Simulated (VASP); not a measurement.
A run of VASP 6.6.1 is set up as follows.

Contents of INCAR:

```
SYSTEM = KBaLaWO6
ALGO     = Normal         ! electronic algorithm
EDIFF    = 1E-6           ! SCF threshold, eV
ENCUT    = 600            ! plane-wave cutoff, eV
GGA      = PE             ! functional
GGA_COMPAT= .False.      
ISIF     = 2              ! what is computed and relaxed
ISMEAR   = 0              ! smearing method
LASPH    = .True.         ! aspherical terms in the spheres
LCHARG   = .False.        ! write CHGCAR
LMAXMIX  = 6              ! l up to which the mixer works
LREAL    = .False.        ! projectors in reciprocal space
LWAVE    = .False.        ! write WAVECAR
NBANDS   = 51             ! bands
NELM     = 200            ! most SCF steps
PREC     = Accurate       ! precision mode
SIGMA    = 0.1            ! smearing width, eV
```

File KPOINTS:

```
k-points
0
Gamma
  4 4 4
  0 0 0
```

Contents of POSCAR:

```
KBaLaWO6
1.0
    0.0000000000      4.3589806500      4.3589806500
    4.3589806500      0.0000000000      4.3589806500
    4.3589806500      4.3589806500      0.0000000000
Ba K La O W
1 1 1 6 1
Direct
    0.2500000000      0.2500000000      0.2500000000
    0.7500000000      0.7500000000      0.7500000000
    0.0000000000      0.0000000000      0.0000000000
    0.7254858600      0.2745141400      0.2745141400
    0.2745141400      0.7254858600      0.7254858600
    0.2745141400      0.7254858600      0.2745141400
    0.7254858600      0.2745141400      0.7254858600
    0.2745141400      0.2745141400      0.7254858600
    0.7254858600      0.7254858600      0.2745141400
    0.5000000000      0.5000000000      0.5000000000
```

Potentials or basis: VASP PAW PBE potentials, release 64 (Ba_sv, K_sv, La, O, W_sv).

Command:

```sh
$ cat potpaw_PBE.64/Ba_sv/POTCAR potpaw_PBE.64/K_sv/POTCAR potpaw_PBE.64/La/POTCAR potpaw_PBE.64/O/POTCAR potpaw_PBE.64/W_sv/POTCAR > POTCAR
$ mpirun -np 1 vasp_std > vasp.out
```

(1) Predict the band gap on the k mesh.

(2) Predict the largest force.

Results:

(1) 2.45 eV (least direct gap 2.49 eV).

(2) 0.433 eV/Å.

Caveat: the cell stands under tension; spin-orbit coupling is left out, which moves the levels of the heavy elements.

The PBE single point behind this (10 atoms in its input) took 2.8 min of wall time on one MPI rank of Intel Xeon 8481C. The host was shared, so the time is rough.
